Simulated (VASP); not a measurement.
## Cd2SnO3: single point with PBE

The system is Cd2SnO3.

```xyz
6
Lattice="3.7867 0.0000 0.0000 -1.8933 3.2794 0.0000 0.0000 0.0000 8.0720" Properties=species:S:1:pos:R:3 pbc="T T T"
Cd    1.8933    1.0931    2.6460
Cd    1.8933    1.0931    5.4260
Sn    0.0000    0.0000    0.0000
O     0.0000    0.0000    4.0360
O     0.0000    2.1863    0.0000
O     0.0000    2.1863    4.0360
```

The cell was generated, and may not be a known phase.

```yaml
Program: VASP 6.6.1
Task: single point
Functional: PBE
Potentials_or_basis: VASP PAW PBE potentials, release 64 (Cd, Sn_d, O)
Cutoff: 520 eV
k_mesh: 12 × 12 × 6
Occupations: gaussian, width 0.1 eV
Spin: no spin polarisation
```

```json
{
  "Pressure": "0.3 GPa",
  "Largest force": "0.071 eV/Å",
  "Band gap on the k mesh": "zero (bands 28 and 29 overlap by 1.11 eV)"
}
```

Forces in eV/Å, atoms in the order of the input:
```
Cd   0.000  0.000 -0.071
Cd   0.000  0.000  0.071
Sn   0.000  0.000  0.000
O    0.000  0.000  0.000
O    0.000  0.000  0.000
O    0.000  0.000  0.000
```

Levels at points of the mesh, in eV from the Fermi level:
```csv
k point,band 24,band 25,band 26,band 27,band 28,band 29,band 30,band 31,band 32,band 33
"(0.00, 0.00, 0.00)",-3.49,-3.49,-1.01,-0.98,-0.70,-0.70,0.18,4.85,4.94,4.94
"(0.50, 0.00, 0.00)",-2.95,-2.12,-1.43,-0.69,-0.17,0.48,0.49,2.26,3.74,3.88
"(0.00, 0.00, 0.50)",-3.49,-3.49,-1.38,-1.00,-0.70,-0.70,1.78,2.49,4.92,4.92
"(0.50, 0.00, 0.50)",-3.37,-2.10,-1.09,-0.92,-0.31,0.45,0.49,1.92,4.58,4.95
```

It took 5.2 min on 1 thread of AMD EPYC 7R13 Processor (Zen 3) (shared host), peak memory 0.35 GiB.

Caveat: spin-orbit coupling is left out, which moves the levels of the heavy elements.
